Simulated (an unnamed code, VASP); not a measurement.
## TiNi in VASP and in the unnamed code

```xyz
2
Lattice="2.8817 0.0000 0.0000 0.0000 2.8817 0.0000 0.0000 0.0000 2.8817" Properties=species:S:1:pos:R:3 pbc="T T T"
Ti    1.4409    1.4409    1.4409
Ni    0.0000    0.0000    0.0000
```

Change from the starting cell: equal strain along all axes, cell held, atoms relaxed: -3.0 %.

Alike in both runs: task single point; functional PBEsol; k mesh 18 × 18 × 18; occupations gaussian, width 0.1 eV; no spin polarisation.

```csv
,VASP,unnamed code
version,VASP 6.6.1,unnamed code
potentials or method,"VASP PAW PBE potentials, release 64 (Ti_sv, Ni), cutoff 520 eV","scalar-relativistic, plane waves, PAW"
valence electrons in the cell,22,30
```

```tsv
	VASP	unnamed code	unnamed code less VASP
gap on the k mesh at the Fermi level (eV)	none	none	-
pressure (GPa)	18.9	19.3	+0.44
```

VASP's potentials were made for PBE, not for PBEsol. A gap of «none» marks a metal or a gap that the smearing closes. The functional is the same, so the differences come from potentials, cutoffs and numerics. VASP's potentials hold 22 valence electrons a cell and the unnamed code's 30, so a difference there can come from the potentials and not from the codes.

Run times:

|  | VASP | unnamed code |
| --- | --- | --- |
| wall time | not given | 4 s |
| run on | 1 core | 1 thread |
| processor | AMD EPYC 7R13 | Intel Xeon 6975P-C (Granite Rapids) |
| launch command | `mpirun -np 1 vasp_std > vasp.out` | `dft run input.yaml --threads 1 --pin off --max-ram 2560MiB --backend cpu --events-out ev --progress --plain --runs-dir out` |

Each time is that of a single run on a host shared with other jobs, which can slow it. A time includes anything else that the run computed. The unnamed code was a development build.
